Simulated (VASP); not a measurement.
Wanted: the native input for a VASP 6.6.1 run.

| Quantity | Value |
| --- | --- |
| Task | single point |
| Functional | PBE |
| Potentials or basis | VASP PAW PBE potentials, release 64 (Ho_3, B, N), 4f in core |
| Cutoff | 600 eV |
| k mesh | 6 × 6 × 4 |
| Occupations | gaussian, width 0.1 eV |
| Spin | no spin polarisation |
| Dipole correction | no |
| Further INCAR settings | ALGO = Normal; EDIFF = 1e-06; NBANDS = 27 |

The structure of Ho2BN3 lies in POSCAR:

```
Ho2BN3
1.0
    5.3671909600      0.0000000000      0.0000000000
   -2.6835954800      4.6481237200      0.0000000000
    0.0000000000      0.0000000000      4.2388377800
Ho B N
2 1 3
Direct
    0.3333333300      0.6666666700      0.0000000000
    0.6666666700      0.3333333300      0.0000000000
    0.0000000000      0.0000000000      0.0000000000
    0.5000000000      0.0000000000      0.0000000000
    0.0000000000      0.5000000000      0.0000000000
    0.5000000000      0.5000000000      0.0000000000
```

The cell was generated, and may not be a known phase.

One way to write it, as run:

INCAR

```
PREC = Accurate ; ENCUT = 600
EDIFF = 1E-6 ; ISMEAR = 0
SIGMA = 0.1 ; LREAL = F
LASPH = T ; NELM = 200
ALGO = Normal ; ISIF = 2
LWAVE = F ; LCHARG = F
GGA = PE ; NBANDS = 27
GGA_COMPAT = F ; LMAXMIX = 6
```

KPOINTS

```
regular mesh
0
Gamma
  6 6 4
```

Potentials or basis: VASP PAW PBE potentials, release 64 (Ho_3, B, N), 4f in core.

Command:

```sh
$ cat potpaw_PBE.64/Ho_3/POTCAR potpaw_PBE.64/B/POTCAR potpaw_PBE.64/N/POTCAR > POTCAR
$ mpirun -np 1 vasp_std > vasp.out
```

Results of the run:

```yaml
Pressure: 152.2 GPa
Band_gap_on_the_k_mesh: zero (bands 18 and 19 overlap by 0.72 eV)
```

Caveat: the k points lie up to 0.37 Å⁻¹ apart, too coarse for converged energies and pressures of a metal; spin-orbit coupling is left out, which moves the levels of the heavy elements; the 4f electrons are frozen in the core, so they carry no moment and show no levels; the run has no spin polarisation.

It took 83 s on 1 thread of Intel(R) Xeon(R) Platinum 8259CL CPU @ 2.50GHz (Skylake/Cascade Lake) (shared host), peak memory 0.31 GiB.
